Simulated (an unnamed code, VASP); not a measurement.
BN: VASP beside the unnamed code

Contents of INCAR:

```
PREC     = Accurate       # precision mode
ENCUT    = 520            # plane-wave cutoff, eV
EDIFF    = 1E-6           # SCF threshold, eV
ISMEAR   = 0              # smearing method
SIGMA    = 0.05           # smearing width, eV
LREAL    = F              # projectors in reciprocal space
LASPH    = T              # aspherical terms in the spheres
NELM     = 100            # most SCF steps
ALGO     = Normal         # electronic algorithm
ISIF     = 2              # what is computed and relaxed
LWAVE    = F              # write WAVECAR
LCHARG   = T              # write CHGCAR
LELF     = T              # ELF
LVHAR    = T            
NBANDS   = 16             # bands
```

KPOINTS

```
regular mesh
0
Gamma
  12 12 4
```

File POSCAR:

```
BN
1.0
    2.4077479466      0.0000000000      0.0000000000
   -1.2038739733      2.0851708877      0.0000000000
    0.0000000000      0.0000000000      6.4383180093
B N
2 2
Direct
    0.3333333333      0.6666666667      0.2500000000
    0.6666666667      0.3333333333      0.7500000000
    0.3333333333      0.6666666667      0.7500000000
    0.6666666667      0.3333333333      0.2500000000
```

Input for the unnamed code:

```yaml
crystal:
  lattice:
    - [2.4077479466, 0.0, 0.0]
    - [-1.2038739733, 2.0851708877, 0.0]
    - [0.0, 0.0, 6.4383180093]
  atoms:
    - { symbol: B, position: [0.3333333333, 0.6666666667, 0.25] }
    - { symbol: B, position: [0.6666666667, 0.3333333333, 0.75] }
    - { symbol: "N", position: [0.3333333333, 0.6666666667, 0.75] }
    - { symbol: "N", position: [0.6666666667, 0.3333333333, 0.25] }
basis:
  ecutwfc: 520.0
kpoints:
  mp_grid: { grid: [12, 12, 4] }
hamiltonian:
  xc: lda
  pseudopotentials: { kind: paw, paw: { folder: soft_1 } }
scf:
  occupations: { method: gaussian, width: 0.05 }
output:
  forces: true
  stress: true
  eigenvalues: true
```

Alike in both runs: task single point; functional LDA; k mesh 12 × 12 × 4; occupations gaussian, width 0.05 eV; no spin polarisation.

|  | VASP | unnamed code |
| --- | --- | --- |
| version | VASP 6.6.1 | unnamed code |
| potentials or method | VASP PAW LDA potentials, release 64 (B, N), cutoff 520 eV | scalar-relativistic, plane waves, PAW |
| valence electrons in the cell | 16 | 16 |

The unnamed code gave:

| Quantity | Value |
| --- | --- |
| gap on the k mesh at the Fermi level (eV) | 4.21 |
| least direct gap on the mesh (eV) | 4.70 |

Q: What did VASP give for the same quantities?

A: gap on the k mesh at the Fermi level (eV): 4.19; least direct gap on the mesh (eV): 4.69.

LDA's correlation is that of Perdew and Zunger in VASP and of Perdew and Wang (1992) in the unnamed code.

Run times:

|  | VASP | unnamed code |
| --- | --- | --- |
| wall time | not given | 1.2 s |
| run on | 1 core | 1 thread |
| processor | AMD EPYC 9R45 (Zen 5) | Intel Xeon 6975P-C (Granite Rapids) |
| launch command | `mpirun -np 1 vasp_std > vasp.out` | `dft run input.yaml --threads 1 --pin off --max-ram 2048MiB --backend cpu --events-out ev --progress --plain --runs-dir out` |

Each time is that of a single run on a host shared with other jobs, which can slow it. A run may also have computed things that aren't shown. The unnamed code was a development build. These times show the scale of the cost.
